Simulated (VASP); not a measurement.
A run of VASP 6.6.1:

File INCAR:

```
SYSTEM = PbSe
PREC = Accurate ; ENCUT = 400
EDIFF = 1E-6 ; ISMEAR = 0
SIGMA = 0.05 ; LREAL = .FALSE.
LASPH = .TRUE. ; NELM = 120
ALGO = Normal ; ISIF = 2
LWAVE = .FALSE. ; LCHARG = .FALSE.
LDIPOL = .TRUE. ; IDIPOL = 3
DIPOL = 0.5 0.5 0.500 ; GGA = PS
NBANDS = 61 ; GGA_COMPAT = .FALSE.
NELMDL = -8
```

File KPOINTS:

```
Automatic mesh
0
G
  6 6 1
  0 0 0
```

Contents of POSCAR:

```
PbSe
1.0
    4.3127859950      0.0000000000      0.0000000000
    0.0000000000      4.3127859950      0.0000000000
    0.0000000000      0.0000000000     28.1984008900
Pb Se
5 5
Direct
    0.5000000000      0.5000000000      0.2882316449
    0.0000000000      0.0000000000      0.3895511230
    0.5000000000      0.5000000000      0.4999966477
    0.0000000000      0.0000000000      0.6104440733
    0.5000000000      0.5000000000      0.7117675950
    0.0000000000      0.0000000000      0.2858335081
    0.5000000000      0.5000000000      0.3905277895
    0.0000000000      0.0000000000      0.5000034175
    0.5000000000      0.5000000000      0.6094758729
    1.0000000000      0.0000000000      0.7141683280
```

Potentials or basis: VASP PAW PBE potentials, release 64 (Pb_d, Se).

Run with:

```console
$ cat potpaw_PBE.64/Pb_d/POTCAR potpaw_PBE.64/Se/POTCAR > POTCAR
$ mpirun -np 1 vasp_std > vasp.out
```

Hardware: 1 thread of Oxide Virtual Turin-like Processor (shared host).

How long does it take, and how much memory?

It took 5 min on 1 thread of Oxide Virtual Turin-like Processor (shared host), peak memory 0.45 GiB. Counts: scf iterations 27, k points 10.
